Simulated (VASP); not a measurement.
Here is a VASP 6.6.1 calculation.

File INCAR:

```
  PREC = Accurate
  ENCUT = 600
  EDIFF = 1E-7
  ISMEAR = 0
  SIGMA = 0.02
  LREAL = F
  LASPH = T
  NELM = 120
  ALGO = Normal
  ISIF = 3
  LWAVE = F
  LCHARG = F
  GGA = PS
  IVDW = 12
  IBRION = 2
  NSW = 100
  EDIFFG = -0.002
  GGA_COMPAT = F
  NELMIN = 4
```

Contents of KPOINTS:

```
Automatic mesh
0
Gamma
  6 6 6
```

The input POSCAR:

```
CSO
1.0
    3.0007191732      1.7324660224      1.9256624275
   -3.0007191732      1.7324660224      1.9256624275
    0.0000000000     -3.4649320448      1.9256624276
C S O
1 1 1
Direct
    0.7995274094      0.7995274094      0.7995274094
    0.5292350806      0.5292350806      0.5292350806
    1.0014375100      1.0014375100      1.0014375100
```

Potentials or basis: VASP PAW PBE potentials, release 64 (C, S, O).

The run is started by

```console
$ cat potpaw_PBE.64/C/POTCAR potpaw_PBE.64/S/POTCAR potpaw_PBE.64/O/POTCAR > POTCAR
$ mpirun -np 1 vasp_std > vasp.out
```

Task: What does it give for the relaxed cell?

Result: a = 3.924 Å, b = 3.924 Å, c = 3.924 Å, α = 98.28°, β = 98.28°, γ = 98.28°.

Task: Predict the dispersion energy per atom.

Result: -0.092 eV.

Task: Predict the space group after relaxing (to 0.1 Å).

Result: R3m (No. 160).

Step by step:
```tsv
step	energy change (eV)	largest force (eV/Å)	pressure (GPa)	volume (Å³)
1	0.0000	0.9872	0.23	60.07
2	0.2865	7.3861	-4.00	60.31
3	-0.0036	0.0932	-0.39	60.09
4	-0.0036	0.0895	-0.36	60.09
5	-0.0012	0.5137	0.83	59.77
6	-0.0038	0.0295	-0.12	60.02
7	-0.0039	0.0443	-0.11	59.91
8	-0.0042	0.1290	-0.01	59.58
9	-0.0042	0.3433	0.16	58.91
10	-0.0043	0.2358	0.07	59.24
11	-0.0043	0.2338	0.07	59.24
12	-0.0043	0.2287	0.07	59.21
13	-0.0043	0.2184	0.06	59.16
14	-0.0044	0.1968	0.04	59.07
15	-0.0046	0.1549	0.01	58.88
16	-0.0048	0.0727	-0.05	58.49
17	-0.0048	0.0484	-0.08	58.35
18	-0.0048	0.0368	-0.06	58.34
19	-0.0048	0.0029	-0.01	58.33
20	-0.0048	0.0032	0.00	58.33
21	-0.0048	0.0012	0.00	58.33
```

Caveat: the PAW data sets were made with another functional, which shifts forces and pressure a little.

The PBEsol+D3(BJ) cell relaxation behind this (3 atoms in its input) took 4.1 min of wall time on one MPI rank of Intel Xeon 8481C. The host was shared with other jobs, which can slow a run.
